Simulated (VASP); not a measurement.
Runs of VASP 6.6.1 on AcS. The structure is that of space group P-6m2 (No. 187), or close to it. The cells are those of the table. 

| task | cell | k mesh | cutoff (eV) | gap on the mesh (eV) | pressure (GPa) |
| --- | --- | --- | --- | --- | --- |
| single point | a = 4.116, b = 4.116, c = 4.017 Å, angles 90.0, 90.0, 120.0°, 2 atoms | 6 × 6 × 6 | 520 | none | (a) |
| relaxation of shape and atoms at fixed volume | relaxed from a = 4.116, b = 4.116, c = 4.017 Å, angles 90.0, 90.0, 120.0°, 2 atoms | 6 × 6 × 6 | 600 | none | -3.6 |
| single point | a = 4.035, b = 4.035, c = 3.931 Å, angles 90.0, 90.0, 120.0°, 2 atoms | 10 × 10 × 8 | 520 | none | 0.0 |
| single point | a = 4.141, b = 4.141, c = 3.970 Å, angles 90.0, 90.0, 120.0°, 2 atoms | 6 × 6 × 6 | 520 | none | -3.6 |
| relaxation of shape and atoms at fixed volume | relaxed from a = 4.046, b = 4.046, c = 3.910 Å, angles 90.0, 90.0, 120.0°, 2 atoms | 10 × 10 × 8 | 600 | none | 0.1 |

Alike in all rows: level PBEsol; potentials or basis VASP PAW PBE potentials, release 64 (Ac, S); no spin polarisation; smearing gaussian 0.05 eV.

Q: Fill in the values left out.

A: (a) -3.7.

Caveats: the PAW data sets were made with another functional, which shifts forces and pressure a little; spin-orbit coupling is left out, which moves the levels of the heavy elements; an odd number of electrons without spin polarisation forces a metal; a magnetic or distorted state may lie lower; the cell stands under tension (at least some runs).

A k mesh can miss the band edges, and the runs leave out spin-orbit coupling on Ac.

A gap of «none» marks levels without a gap at the run's occupations.

Wall times with 2 atoms in the input: PBEsol single point (3 runs), 12 to 29 s each; PBEsol cell relaxation (2 runs), 27 to 38 s each. They ran on one MPI rank of Intel Xeon 6975P-C (Granite Rapids). Launch command: `mpirun -np 1 vasp_std > vasp.out`. Each time covers all that its run computed. The hosts were shared, so the times are rough.
